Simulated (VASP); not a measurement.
MgO:

```xyz
4
Lattice="2.9231 0.0000 0.0000 -1.4615 2.5314 0.0000 0.0000 0.0000 5.0921" Properties=species:S:1:pos:R:3 pbc="T T T"
Mg    0.0000    0.0000    0.0000
Mg    0.0000    0.0000    2.5461
O     0.0000    1.6876    1.2730
O     1.4615    0.8438    3.8191
```

Base run:

- Program: VASP 6.6.1
- Functional: HSE06
- Potentials or basis: VASP PAW PBE potentials, release 64 (Mg, O)
- Cutoff: 520 eV
- k mesh: 6 × 6 × 4
- Occupations: gaussian, width 0.01 eV
- Spin: no spin polarisation

Its results: band gap on the k mesh 6.16 eV; pressure -0.6 GPa.

**Question.** After a change of settings the same cell gave: band gap on the k mesh 4.45 eV; pressure 5.0 GPa. Which change was it?
A. functional from HSE06 to PBE
B. functional from HSE06 to r2SCAN
C. functional from HSE06 to LDA; potentials or basis from VASP PAW PBE potentials, release 64 (Mg, O) to VASP PAW LDA potentials, release 64 (Mg, O)

**Answer.** A.

Caveats: the PAW data sets were made with another functional, which shifts forces and pressure a little (at least some runs); the cell stands under pressure (at least some runs).

Wall time of the runs with 4 atoms in the input: LDA single point, 7.4 s; PBE single point (2 runs), 7 to 9.1 s each; r2SCAN single point, 45 s; HSE06 single point, 29 min. They ran on one MPI rank of Intel Xeon 6975P-C (Granite Rapids). Each time covers all that its run computed. The hosts were shared with other jobs.
